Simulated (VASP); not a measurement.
# Zn2B3 (R3m) in VASP: single point with PBE

Aim: the single point of Zn2B3 with PBE.

All numbers are computed with VASP 6.6.1; they aren't measurements. Logs are shortened: lines on timing, memory, paths and dates and some standing lists are left out, and cuts for length are marked.

## (1) The cell of the first run

The structure is trigonal, space group R3m (No. 160). Conventional cell: a = 2.842 Å, b = 2.842 Å, c = 22.574 Å, α = 90.00°, β = 90.00°, γ = 120.00°. Within 3.4 Å of Zn (site symmetry 3m) lie 7 B at 2.61 to 3.18 Å and 9 Zn at 2.82 to 2.84 Å. Within 3.5 Å of Zn (site symmetry 3m) lie 7 B at 2.62 to 3.20 Å and 9 Zn at 2.82 to 2.84 Å. B (site symmetry 3m) has 6 B at 1.74 Å within 2.3 Å. Within 2.3 Å of B (site symmetry 3m) lie 6 B at 1.74 to 2.01 Å. B (site symmetry 3m) has 6 B at 1.74 to 2.01 Å within 2.3 Å.

The cell was generated, and may not be a known phase.

## (2) Single point, PBE

INCAR

```
SYSTEM = Zn2B3
PREC = Accurate
ENCUT = 500
EDIFF = 1E-6
ISMEAR = 0
SIGMA = 0.2
LREAL = .FALSE.
LASPH = .TRUE.
NELM = 120
ALGO = Normal
ISIF = 2
LWAVE = .FALSE.
LCHARG = .TRUE.
GGA = PE
LELF = .TRUE.
LVHAR = .TRUE.
NBANDS = 24
GGA_COMPAT = .FALSE.
```

KPOINTS

```
Automatic mesh
0
G
  6 6 6
  0 0 0
```

POSCAR

```
Zn2B3
1.0
    1.4208549938      0.8203310131      7.5245361733
   -1.4208549938      0.8203310131      7.5245361733
    0.0000000000     -1.6406620263      7.5245361733
Zn B
2 3
Direct
    0.1772289901      0.1772289901      0.1772289901
    0.6124238196      0.6124238196      0.6124238196
    0.3949528176      0.3949528176      0.3949528176
    0.7541783370      0.7541783370      0.7541783370
    0.0362160457      0.0362160457      0.0362160457
```

Potentials or basis: VASP PAW PBE potentials, release 64 (Zn, B).

On the command line:

```sh
$ cat potpaw_PBE.64/Zn/POTCAR potpaw_PBE.64/B/POTCAR > POTCAR
$ mpirun -np 1 vasp_std > vasp.out
```

OUTCAR:

```text
SYSTEM = Zn2B3
   PREC = Accurate
   ENCUT = 500
   EDIFF = 1E-6
   ISMEAR = 0
   LREAL = .FALSE.
   LASPH = .TRUE.
   NELM = 120
   ISIF = 2
   GGA = PE

 ion  position               nearest neighbor table
   1  0.177  0.177  0.177-   4 2.61   4 2.61   4 2.61   2 2.82   2 2.82   2 2.82
   2  0.612  0.612  0.612-   1 2.82   1 2.82   1 2.82
   3  0.395  0.395  0.395-   5 1.74   5 1.74   5 1.74   4 1.74   4 1.74   4 1.74
   4  0.754  0.754  0.754-   3 1.74   3 1.74   3 1.74   5 2.01   5 2.01   5 2.01   1 2.61   1 2.61
                             1 2.61
   5  0.036  0.036  0.036-   3 1.74   3 1.74   3 1.74   4 2.01   4 2.01   4 2.01

  LATTYP: Found a trigonal (rhomboedric) cell.
 ALAT       =     7.7013256331
 COS(alpha) =     0.9319232933

  Lattice vectors:

 A1 = (   1.4208549938,   0.8203310131,   7.5245361733)
 A2 = (  -1.4208549938,   0.8203310131,   7.5245361733)
 A3 = (   0.0000000000,  -1.6406620263,   7.5245361733)

Analysis of symmetry for initial positions (statically):
=====================================================================
 Subroutine PRICEL returns:
 Original cell was already a primitive cell.

 Routine SETGRP: Setting up the symmetry group for a
 trigonal (rhombohedral) supercell.

 Subroutine GETGRP returns: Found  6 space group operations
 (whereof  6 operations were pure point group operations)
 out of a pool of 12 trial point group operations.

The static configuration has the point symmetry C_3v.

Analysis of symmetry for dynamics (positions and initial velocities):
=====================================================================
 Subroutine PRICEL returns:
 Original cell was already a primitive cell.

 Routine SETGRP: Setting up the symmetry group for a
 trigonal (rhombohedral) supercell.

 Subroutine GETGRP returns: Found  6 space group operations
 (whereof  6 operations were pure point group operations)
 out of a pool of 12 trial point group operations.

The dynamic configuration has the point symmetry C_3v.

 Subroutine INISYM returns: Found  6 space group operations
 (whereof  6 operations are pure point group operations),
 and found     1 'primitive' translations

----------------------------------------------------------------------------------------
[... 96 lines left out ...]
   LASPH  =      T    aspherical Exc in radial PAW
   ENCUT  =  500.0 eV  36.75 Ry    6.06 a.u.  14.04 14.04 14.04*2*pi/ulx,y,z
   NELM   =    120;   NELMIN=  2; NELMDL= -5     # of ELM steps
   EDIFF  = 0.1E-05   stopping-criterion for ELM
   LREAL  =      F    real-space projection
   EDIFFG = 0.1E-04   stopping-criterion for IOM
   NSW    =      0    number of steps for IOM
   IBRION =     -1    ionic relax: 0-MD 1-quasi-New 2-CG
   NFREE  =      0    steps in history (QN), initial steepest desc. (CG)
   ISIF   =      2    stress and relaxation
   ISYM   =      2    0-nonsym 1-usesym 2-fastsym
   POTIM  = 0.5000    time-step for ionic-motion
   TEBEG  =    0.0;   TEEND  =   0.0 temperature during run
   PSTRESS=    0.0 pullay stress
   NELECT =      33.0000    total number of electrons
   NUPDOWN=      -1.0000    fix difference up-down
   EMIN   =  10.00;   EMAX   =-10.00  energy-range for DOS
   EFERMI =   0.00;   METHOD = LEGACY
   ISMEAR =     0;   SIGMA  =   0.20  broadening in eV -4-tet -1-fermi 0-gaus
   EFERMI_NEDOS =   21; number of points for ismear=-14 and -15
   IALGO  =     38    algorithm
   IMIX   =      4    mixing-type and parameters
     AMIX     =   0.40;   BMIX     =  1.00
     AMIX_MAG =   1.60;   BMIX_MAG =  1.00
  volume/ion in A,a.u.               =      10.52        71.02
  Fermi-wavevector in a.u.,A,eV,Ry     =   1.401273  2.648023 26.715950  1.963567
  Thomas-Fermi vector in A             =   2.524151
   LORBIT       =      0    0 simple, 1 ext, 2 COOP (PROOUT), +10 PAW based schemes
   GGA     = PE    functional components
   LHFCALC =     F    Hartree Fock is set to
   AEXX    =    0.0000 exact exchange contribution
   IVDW    =     0    specifies the selected vdW correction
   LEPSILON=     F    determine dielectric tensor
   LRPA    =     F    only Hartree local field effects (RPA)
 non-spin polarized calculation
 Gauss-broadening in eV      SIGMA  =   0.20
  energy-cutoff  :      500.00
  volume of cell :       52.62
 maximum number of plane-waves:      1347
   NGX = 29   NGY = 29   NGZ = 29

 number of electron      32.9999993 magnetization

 Free energy of the ion-electron system (eV)
  ---------------------------------------------------
  ext. energy  EPLUGINS =         0.00000000
  ---------------------------------------------------
  free energy    TOTEN  =       -19.89440282 eV

  energy without entropy =      -19.87331919  energy(sigma->0) =      -19.88386100

 E-fermi :   4.7614     XC(G=0): -11.6012

 val. band max:        4.7486739005   @ k =  -0.1667   0.5000   0.1667
 cond. band min:       4.8928946399   @ k =  -0.3333   0.3333   0.3333
 fundamental gap:      0.1442207393
 Fermi energy:         4.7614144012

 k-point     1 :       0.0000    0.0000    0.0000
  band No.  band energies     occupation
      1     -11.5424      2.00000
      2      -4.9799      2.00000
      3      -4.3539      2.00000
      4      -3.2169      2.00000
      5      -2.7401      2.00000
      6      -2.7401      2.00000
[... 637 lines left out ...]
     23      11.0327      0.00000
     24      12.5735      0.00000

 [... further k-points ...]

------------------------ aborting loop because EDIFF is reached ----------------------------------------

  FORCE on cell =-STRESS in cart. coord.  units (eV):
  Direction    XX          YY          ZZ          XY          YZ          ZX
  --------------------------------------------------------------------------------------
  -------------------------------------------------------------------------------------
  Total        0.0957973      0.0957973      0.2327385      0.0000000     -0.0000000      0.0000000
  in kB        2.9167153      2.9167153      7.0861279      0.0000000     -0.0000000      0.0000000
  external PRESSURE =       4.3065195 kB  Pullay stress =       0.0000000 kB

 VOLUME and BASIS-vectors are now :
 -----------------------------------------------------------------------------
  energy-cutoff  :      500.00
  volume of cell :       52.62
      direct lattice vectors                 reciprocal lattice vectors
     1.420854994  0.820331013  7.524536173     0.351900794  0.203170018  0.044299519
    -1.420854994  0.820331013  7.524536173    -0.351900794  0.203170018  0.044299519
     0.000000000 -1.640662026  7.524536173     0.000000000 -0.406340036  0.044299519

 POSITION                                       TOTAL-FORCE (eV/Angst)
 -----------------------------------------------------------------------------------
      0.00000     -0.00000      4.00070         0.000000     -0.000000      0.011254
      0.00000     -0.00000     13.82462         0.000000     -0.000000      0.008025
      0.00000     -0.00000      8.91551         0.000000     -0.000000      0.003249
      0.00000     -0.00000     17.02453         0.000000      0.000000     -0.031898
      0.00000     -0.00000      0.81753         0.000000     -0.000000      0.009370
 -----------------------------------------------------------------------------------
    total drift:                               -0.000000      0.000000      0.001962

  FREE ENERGIE OF THE ION-ELECTRON SYSTEM (eV)
  ---------------------------------------------------
  free  energy   TOTEN  =       -19.8944028239 eV

  energy  without entropy=      -19.8733191851  energy(sigma->0) =      -19.88386100
```

stdout:

```text
POSCAR found type information on POSCAR ZnB
 POSCAR found :  2 types and       5 ions
 scaLAPACK will be used
 LDA part: xc-table for (Slater+PW92), standard interpolation
 POSCAR, INCAR and KPOINTS ok, starting setup
 FFT: planning ... GRIDC
 FFT: planning ... GRID_SOFT
 FFT: planning ... GRID
 WAVECAR not read
 entering main loop
```

It took 2.7 min on 1 thread of Intel Xeon 8481C, shared host; peak memory 0.4 GiB.

What came out:

- Free energy: -19.8944 eV
- Pressure: 0.4 GPa
- Largest force: 0.032 eV/Å
- Band gap on the k mesh: zero (an odd number of electrons rules out a gap without spin polarisation)

Forces in eV/Å, atoms in the order of the input:
```
Zn   0.000  0.000  0.011
Zn   0.000  0.000  0.008
B    0.000  0.000  0.003
B    0.000  0.000 -0.032
B    0.000  0.000  0.009
```

Caveat: the k points lie up to 0.43 Å⁻¹ apart, too coarse for converged energies and pressures of a metal; an odd number of electrons without spin polarisation forces a metal; a magnetic or distorted state may lie lower.

The gap in the log of VASP goes by the Fermi energy; the results here count the filled bands.